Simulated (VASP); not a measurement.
## B16N15 (a cell with a defect): relaxation of the atoms with PBE

The system is B16N15 (a cell with a defect).

```xyz
31
Lattice="-3.6241 3.6241 -3.6241 3.6241 3.6241 3.6241 3.6241 -3.6241 -3.6241" Properties=species:S:1:pos:R:3 pbc="T T T"
B     0.0000    0.0000    0.0000
B     3.6461   -1.8023   -1.8237
B     3.6514   -0.0176    0.0246
B     3.6241    1.8121    1.8121
B     1.8121   -1.8121   -3.6241
B     1.8121    0.0000   -1.8121
B     1.8121    1.8121    0.0000
B     1.8121    3.6241    1.8121
B     0.0000    0.0000   -3.6241
B     0.0000    1.8121   -1.8121
B     0.0066    3.6240    0.0194
B     3.6307    1.8217   -1.8393
B    -1.8121    1.8121   -3.6241
B    -1.8362    3.6240   -1.8238
B     1.8121    1.8121   -3.6241
B     1.7826    3.6064   -1.8445
N     0.9060    0.9060   -2.7181
N     0.9060    0.9060    0.9060
N     4.5270   -0.9125   -0.8920
N     4.5301    0.9060    0.9060
N    -0.9060    0.9060   -0.9060
N     2.7181   -0.9060   -2.7181
N     2.7181    0.9060   -0.9060
N     2.7181    2.7181    0.9060
N     0.9060   -0.9060   -4.5301
N     0.9060    2.7181   -0.9060
N     0.9048    4.5351    0.9022
N    -0.8904    0.9169   -4.5170
N    -0.8894    2.7115   -2.7239
N    -0.9238    4.5289   -0.8931
N     2.6992    2.7115   -2.7200
```

| Property | Result |
| --- | --- |
| Program | VASP 6.6.1 |
| Task | relaxation of the atoms |
| Functional | PBE |
| Potentials or basis | VASP PAW PBE potentials, release 64 (B, N) |
| Cutoff | 520 eV |
| k mesh | 1 × 1 × 1 |
| Occupations | fermi-dirac, width 0.01 eV |
| Spin | collinear spin |
| Fixed moment | 1 μB |
| Dipole correction | no |
| Further INCAR settings | LREAL = Auto; ALGO = Normal; EDIFF = 1e-07; IBRION = 2; EDIFFG = -0.02; NSW = 90 |

| Property | Result |
| --- | --- |
| Energy gained by relaxing | 23.7 meV/atom |
| Ionic steps | 14 |
| Pressure after relaxing | 0.7 GPa |
| Largest force after relaxing | 0.016 eV/Å |
| Net moment | 1.00 μB per cell |
| Site moments | B +0.01, +0.02 (each value once); N -0.00, -0.01, +0.03 (each value once) μB |
| Valence electrons inside the program's atomic spheres | B 1.97, 2.00, 2.01 (each value once); N 3.98, 3.99, 3.95 (each value once) |

Forces on the atoms (eV/Å):
```
B   -0.010  0.005 -0.005
B   -0.011 -0.001 -0.004
B   -0.004  0.003 -0.006
B    0.008  0.001  0.014
B   -0.001  0.003  0.004
B   -0.008 -0.006  0.011
B    0.002 -0.005  0.002
B    0.007  0.002  0.004
B    0.005  0.002  0.002
B   -0.002 -0.006 -0.004
B   -0.003  0.003 -0.002
B   -0.007 -0.004 -0.007
B    0.003 -0.001 -0.002
B    0.008  0.005 -0.008
B    0.008  0.001  0.000
B    0.008  0.008 -0.006
N   -0.003 -0.005  0.009
N   -0.001 -0.004 -0.005
N   -0.004 -0.002  0.001
N   -0.005  0.004  0.009
N   -0.002 -0.004 -0.003
N   -0.002  0.003  0.006
N   -0.003 -0.001 -0.004
N   -0.004  0.003  0.005
N    0.001  0.000  0.003
N    0.005 -0.001  0.003
N    0.007 -0.005 -0.006
N    0.003  0.002  0.001
N    0.001 -0.009 -0.008
N    0.002  0.006 -0.005
N    0.000  0.003 -0.001
```

Stress tensor (GPa, compression positive):
```
 1.68  0.04  0.00
 0.04  1.66  0.00
 0.00  0.00 -1.13
```

Step by step:
| step | energy change (eV) | largest force (eV/Å) | pressure (GPa) |
| --- | --- | --- | --- |
| 1 | 0.0000 | 2.0992 | -1.45 |
| 2 | 0.0337 | 2.6007 | 1.23 |
| 3 | -0.6021 | 0.7400 | -0.92 |
| 4 | -0.6883 | 0.4843 | -0.06 |
| 5 | -0.6884 | 0.4738 | -0.07 |
| 6 | -0.7248 | 0.2799 | 0.55 |
| 7 | -0.7251 | 0.2570 | 0.50 |
| 8 | -0.7313 | 0.1536 | 0.73 |
| 9 | -0.7321 | 0.1089 | 0.67 |
| 10 | -0.7340 | 0.0481 | 0.74 |
| 11 | -0.7340 | 0.0496 | 0.74 |
| 12 | -0.7345 | 0.0387 | 0.75 |
| 13 | -0.7345 | 0.0349 | 0.75 |
| 14 | -0.7346 | 0.0162 | 0.74 |

Final structure:
```yaml
crystal:
  lattice:
    - [-3.62411, 3.62411, -3.62411]
    - [3.62411, 3.62411, 3.62411]
    - [3.62411, -3.62411, -3.62411]
  atoms:
    - { symbol: B, position: [0.99869, 0.99994, 0.98346] }
    - { symbol: B, position: [0.00376, 0.25420, 0.75185] }
    - { symbol: B, position: [0.99604, 0.49785, 0.50044] }
    - { symbol: B, position: [0.00111, 0.73413, 0.25120] }
    - { symbol: B, position: [0.25077, 0.99990, 0.74331] }
    - { symbol: B, position: [0.26689, 0.26571, 0.51699] }
    - { symbol: B, position: [0.25039, 0.49784, 0.24619] }
    - { symbol: B, position: [0.24751, 0.74563, 0.99962] }
    - { symbol: B, position: [0.49318, 0.99988, 0.50086] }
    - { symbol: B, position: [0.50174, 0.25418, 0.25387] }
    - { symbol: B, position: [0.49814, 0.50198, 0.00251] }
    - { symbol: B, position: [0.50676, 0.75762, 0.75686] }
    - { symbol: B, position: [0.73332, 0.99991, 0.24880] }
    - { symbol: B, position: [0.74905, 0.24219, 0.99911] }
    - { symbol: B, position: [0.75243, 0.50194, 0.74824] }
    - { symbol: B, position: [0.74949, 0.74558, 0.49752] }
    - { symbol: N, position: [0.49604, 0.24718, 0.49824] }
    - { symbol: N, position: [0.99904, 0.24782, 0.00189] }
    - { symbol: N, position: [0.99995, 0.49993, 0.75006] }
    - { symbol: N, position: [0.00086, 0.75266, 0.49887] }
    - { symbol: N, position: [0.24848, 0.99994, 0.00325] }
    - { symbol: N, position: [0.24809, 0.24715, 0.74609] }
    - { symbol: N, position: [0.24680, 0.49534, 0.49690] }
    - { symbol: N, position: [0.24875, 0.75267, 0.25098] }
    - { symbol: N, position: [0.49993, 0.99990, 0.75002] }
    - { symbol: N, position: [0.49995, 0.49989, 0.25001] }
    - { symbol: N, position: [0.50394, 0.75203, 0.00121] }
    - { symbol: N, position: [0.75312, 0.99987, 0.49855] }
    - { symbol: N, position: [0.75181, 0.24780, 0.24908] }
    - { symbol: N, position: [0.75135, 0.50446, 0.00147] }
    - { symbol: N, position: [0.75115, 0.75202, 0.75403] }
```

It took 22 min on 1 thread of Oxide Virtual Turin-like Processor, with other jobs on the host, peak memory 0.36 GiB.

Caveat: the k points lie up to 1.23 Å⁻¹ apart, too coarse for converged energies, forces and pressures; the total moment is fixed, so each spin has its own Fermi level and the state may be an excited one.
